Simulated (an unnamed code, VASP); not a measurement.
Be2Se in VASP and in the unnamed code

The input INCAR:

```
SYSTEM = Be2Se
PREC = Accurate ; ENCUT = 520
EDIFF = 1E-6 ; ISMEAR = 0
SIGMA = 0.1 ; LREAL = .False.
LASPH = .True. ; NELM = 100
ALGO = Normal ; ISIF = 2
LWAVE = .False. ; LCHARG = .False.
GGA = PE ; NBANDS = 19
```

Contents of KPOINTS:

```
regular mesh
0
Gamma
  6 6 2
  0 0 0
```

The input POSCAR:

```
Be2Se
1.0
    2.9102089965     -1.7247452175      0.0000000000
    2.9102089965      1.7247452175      0.0000000000
   -0.8159839634      0.0000000000      8.8322907950
Be Se
4 2
Direct
    0.8373714415      0.8373714415      0.1587914856
    0.8508209617      0.8508209617      0.6603939695
    0.5228319276      0.5228319276      0.3016835229
    0.5382015220      0.5382015220      0.8022350103
    0.8913693009      0.8913693009      0.9140248645
    0.8748567202      0.8748567202      0.4128711471
```

Input for the unnamed code:

```yaml
crystal:
  lattice:
    - [2.9102089965, -1.7247452175, 0.0]
    - [2.9102089965, 1.7247452175, 0.0]
    - [-0.8159839634, 0.0, 8.832290795]
  atoms:
    - { symbol: Be, position: [0.8373714415, 0.8373714415, 0.1587914856] }
    - { symbol: Be, position: [0.8508209617, 0.8508209617, 0.6603939695] }
    - { symbol: Be, position: [0.5228319276, 0.5228319276, 0.3016835229] }
    - { symbol: Be, position: [0.538201522, 0.538201522, 0.8022350103] }
    - { symbol: Se, position: [0.8913693009, 0.8913693009, 0.9140248645] }
    - { symbol: Se, position: [0.8748567202, 0.8748567202, 0.4128711471] }
basis:
  ecutwfc: 420
kpoints:
  mp_grid: { grid: [6, 6, 2] }
hamiltonian:
  xc: pbe
scf:
  occupations: { method: gaussian, width: 0.1 }
  lower_state_search: "off"
output:
  forces: true
  stress: true
  eigenvalues: true
```

Change from the starting cell: the structure that the rattled cell fell into.

Alike in both runs: task single point; functional PBE; k mesh 6 × 6 × 2; occupations gaussian, width 0.1 eV; no spin polarisation.

|  | VASP | unnamed code |
| --- | --- | --- |
| version | VASP 6.6.1 | unnamed code |
| potentials or method | VASP PAW PBE potentials, release 64 (Be, Se) | scalar-relativistic, plane waves, PAW |
| plane-wave cutoff (eV) | 520 | 420 |
| valence electrons in the cell | 20 | 40 |

The unnamed code gave:

```
gap on the k mesh at the Fermi level (eV)                     : none
pressure (GPa)                                                : 2.5
traceless stress, the component that is largest in VASP (GPa) : 3.50
rms of the force components (eV/Å)                            : 0.036
```

Problem. Which values does VASP return?

Solution. gap on the k mesh at the Fermi level (eV): none; pressure (GPa): 2.7; traceless stress, the component that is largest in VASP (GPa): 3.55; rms of the force components (eV/Å): 0.031.

Atom by atom the forces differ by 0.010 eV/Å (rms over components). A gap of «none» marks a metal or a gap that the smearing closes. VASP's potentials hold 20 valence electrons a cell and the unnamed code's 40, so a difference there can come from the potentials and not from the codes.

How long it took:

|  | VASP | unnamed code |
| --- | --- | --- |
| wall time | not given | 5.5 s |
| run on | 1 core | 1 thread |
| processor | Intel Xeon 6975P-C (Granite Rapids) | AMD EPYC 7R43 (Zen 3) |
| launch command | `mpirun -np 1 vasp_std > vasp.out` | `dft run input.yaml --threads 1 --pin off --max-ram 2560MiB --backend cpu --events-out ev --progress --plain --runs-dir out` |

Each run was timed once on a shared host, so it is rough. A time includes anything else that the run computed. The unnamed code was a development build.
